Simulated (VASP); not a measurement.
Set up this calculation in VASP 6.6.1, as the native input.

```
Task                   : single point
Functional             : r2SCAN
Potentials or basis    : VASP PAW PBE potentials, release 64 (Zr_sv, S)
Cutoff                 : 520 eV
k mesh                 : 4 × 4 × 4
Occupations            : gaussian, width 0.1 eV
Spin                   : no spin polarisation
Dipole correction      : no
Further INCAR settings : ALGO = Normal; EDIFF = 1e-07; NBANDS = 16
```

Crystal: ZrS.

```
Zr S
1.0
     0.00231    2.59023    2.57848
     2.57127    0.00471    2.57608
     2.60343    2.61999   -0.02745
Zr S
1 1
Direct
  0.96531 0.01044 0.99769
  0.52237 0.46937 0.48833
```

These files were run (other wordings do the same):

POSCAR

```
ZrS
1.0
    0.0023080796      2.5902278765      2.5784757875
    2.5712696779      0.0047062676      2.5760775994
    2.6034255351      2.6199855458     -0.0274495897
Zr S
1 1
Direct
   -0.0346920541      0.0104428030     -0.0023085666
    0.5223744442      0.4693739948      0.4883330470
```

INCAR.step1

```
SYSTEM = ZrS
PREC = Accurate
ENCUT = 520
ISMEAR = 0
SIGMA = 0.1
LREAL = .False.
LASPH = .True.
NELM = 100
NBANDS = 16
GGA = PE
ALGO = Normal
EDIFF = 1E-4
LWAVE = .True.
LCHARG = .False.
```

INCAR.step2

```
SYSTEM = ZrS
PREC = Accurate
ENCUT = 520
EDIFF = 1E-7
ISMEAR = 0
SIGMA = 0.1
LREAL = .False.
LASPH = .True.
NELM = 100
ALGO = Normal
ISIF = 2
LWAVE = .False.
LCHARG = .False.
METAGGA = R2SCAN
LMIXTAU = .True.
NBANDS = 16
ISTART = 1
```

KPOINTS

```
Automatic mesh
0
Gamma
  4 4 4
  0 0 0
```

Potentials or basis: VASP PAW PBE potentials, release 64 (Zr_sv, S).

Command:

```sh
$ cat potpaw_PBE.64/Zr_sv/POTCAR potpaw_PBE.64/S/POTCAR > POTCAR
$ cp INCAR.step1 INCAR
$ mpirun -np 1 vasp_std > vasp.out
$ cp INCAR.step2 INCAR
$ mpirun -np 1 vasp_std > vasp.out
```

It gave:

```json
{
 "Pressure": "5.2 GPa",
 "Largest force": "1.659 eV/Å",
 "Band gap on the k mesh": "zero (band 9 reaches 12.85 eV, above the bottom of band 10 at 10.14 eV)"
}
```

Caveat: the k points lie up to 0.53 Å⁻¹ apart; the PAW data sets were made with another functional, which shifts forces and pressure a little.

Wall time 70 s on 1 thread of Intel(R) Xeon(R) Platinum 8375C CPU @ 2.90GHz (Ice Lake), on a shared host, peak memory 0.17 GiB.
